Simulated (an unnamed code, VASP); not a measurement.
## Two plane-wave programs on Zr

The input INCAR:

```
SYSTEM = Zr
ALGO = Normal ; EDIFF = 1E-6
ENCUT = 520 ; GGA = CA
ISIF = 2 ; ISMEAR = -1
LASPH = .True. ; LCHARG = .False.
LREAL = .False. ; LWAVE = .False.
NBANDS = 12 ; NELM = 100
PREC = Accurate ; SIGMA = 0.1
```

KPOINTS

```
k-points
0
Gamma
  21 21 21
  0 0 0
```

Contents of POSCAR:

```
Zr
1.0
   -1.7667524520      1.7667524520      1.7667524520
    1.7667524520     -1.7667524520      1.7667524520
    1.7667524520      1.7667524520     -1.7667524520
Zr
1
Direct
    0.0000000000      0.0000000000      0.0000000000
```

Input for the unnamed code:

```yaml
crystal:
  lattice:
    - [-1.766752452, 1.766752452, 1.766752452]
    - [1.766752452, -1.766752452, 1.766752452]
    - [1.766752452, 1.766752452, -1.766752452]
  atoms:
    - { symbol: Zr, position: [0.0, 0.0, 0.0] }
hamiltonian:
  xc: lda
  pseudopotentials:
    kind: paw
    paw:
      Zr: "pseudopotentials/Zr.paw"
basis:
  ecutwfc: 420
  fft_grid_basis: typed
kpoints:
  mp_grid: { grid: [21, 21, 21], shift: [0, 0, 0] }
magnetization:
  spin_polarized: false
scf:
  occupations: { method: fermi_dirac, width: 0.1 }
output:
  stress: true
```

Alike in both runs: task single point; functional LDA; k mesh 21 × 21 × 21; occupations fermi-dirac, width 0.1 eV; no spin polarisation.

|  | VASP | unnamed code |
| --- | --- | --- |
| version | VASP 6.6.1 | unnamed code |
| potentials or method | VASP PAW LDA potentials, release 64 (Zr_sv), cutoff 520 eV | plane waves (420 eV) with PAW, scalar-relativistic |
| valence electrons in the cell | 12 | 12 |

|  | VASP | unnamed code | unnamed code less VASP |
| --- | --- | --- | --- |
| pressure (GPa) | -3.7 | -3.8 | -0.09 |

LDA's correlation is that of Perdew and Zunger in VASP and of Perdew and Wang (1992) in the unnamed code.
